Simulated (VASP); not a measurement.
GaBAs2:

```
CELL_PARAMETERS angstrom
1.87629 1.11647 6.12991
-1.81879 1.01689 6.12991
-0.05749 -2.13335 6.12991
ATOMIC_POSITIONS crystal
B 0.00175 0.99559 0.99691
Ga 0.49162 0.50699 0.49925
As 0.36725 0.36602 0.36742
As 0.88939 0.88140 0.88641
```

This cell differs from its parent crystal: shear xy strain +5.4%.

Base run:

- Program: VASP 6.6.1
- Functional: PBE
- Potentials or basis: VASP PAW PBE potentials, release 64 (B, Ga_d, As)
- Cutoff: 520 eV
- k mesh: 8 × 8 × 8
- Occupations: fermi-dirac, width 0.02 eV
- Spin: no spin polarisation

Its results: band gap on the k mesh zero (band 13 reaches 5.54 eV, above the bottom of band 14 at 5.53 eV); pressure 3.0 GPa; largest force 0.197 eV/Å.

Question: The run is repeated on the same cell with these changes: functional from PBE to r2SCAN; further incar settings from ALGO = Normal; EDIFF = 1e-07; NBANDS = 21 to ALGO = Normal; EDIFF = 1e-06; NBANDS = 21. What comes out?

Answer: Band gap on the k mesh 0.19 eV, indirect (least direct gap 0.34 eV); pressure 0.3 GPa; largest force 0.019 eV/Å.

Caveats: the PAW data sets were made with another functional, which shifts forces and pressure a little (some runs).

A k mesh can miss the band edges.

Wall time of the runs with 4 atoms in the input: PBE single point, 13 min; r2SCAN single point, 45 min. They ran on one MPI rank of Intel Xeon Platinum 8375C (Ice Lake). Launch command: `mpirun -np 1 vasp_std > vasp.out`. Each time covers all that its run computed. The hosts were shared with other jobs.
